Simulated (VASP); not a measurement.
Input of a VASP 6.6.1 run:

File INCAR:

```
ALGO     = Normal         # electronic algorithm
EDIFF    = 1E-6           # SCF threshold, eV
ENCUT    = 520            # plane-wave cutoff, eV
GGA      = PE             # functional
ISIF     = 2              # what is computed and relaxed
ISMEAR   = 0              # smearing method
LASPH    = T              # aspherical terms in the spheres
LCHARG   = T              # write CHGCAR
LELF     = T              # ELF
LREAL    = F              # projectors in reciprocal space
LVHAR    = T            
LWAVE    = F              # write WAVECAR
NBANDS   = 26             # bands
NELM     = 80             # most SCF steps
PREC     = Accurate       # precision mode
SIGMA    = 0.1            # smearing width, eV
```

KPOINTS

```
k-points
0
Gamma
  10 10 8
```

The input POSCAR:

```
CoSi2
1.0
    2.5995408866      2.5995408866      0.0000000000
   -2.5995408866      2.5995408866      0.0000000000
    0.0000000000      0.0000000000      5.4563559228
Co Si
2 4
Direct
    0.0000000000      0.0000000000      0.0000000000
    0.5000000000      0.5000000000      0.5000000000
    0.0000000000      0.5000000000      0.7500000000
    0.5000000000      0.0000000000      0.7500000000
    0.5000000000      0.0000000000      0.2500000000
    0.0000000000      0.5000000000      0.2500000000
```

Potentials or basis: VASP PAW PBE potentials, release 64 (Co, Si).

Launch:

```console
$ cat potpaw_PBE.64/Co/POTCAR potpaw_PBE.64/Si/POTCAR > POTCAR
$ mpirun -np 1 vasp_std > vasp.out
```

Task: What does it give for the band gap on the k mesh?

Result: Zero (bands 17 and 18 overlap by 3.53 eV).

Task: What does it give for the pressure?

Result: 8.5 GPa.

Stress tensor (GPa, compression positive):
```
10.10  0.00  0.00
 0.00 10.10  0.00
 0.00  0.00  5.32
```

Caveat: the cell differs from its parent crystal (biaxial strain in the a-b plane: -3.0 %); the cell stands under pressure; the run has no spin polarisation. Spin polarisation is off, so any magnetic state and its effect on volume and gap are missing.

Run time: the PBE single point behind this (6 atoms in its input) took 82 s of wall time on one MPI rank of Intel Xeon 6975P-C (Granite Rapids). The host was shared with other jobs, which can slow a run.
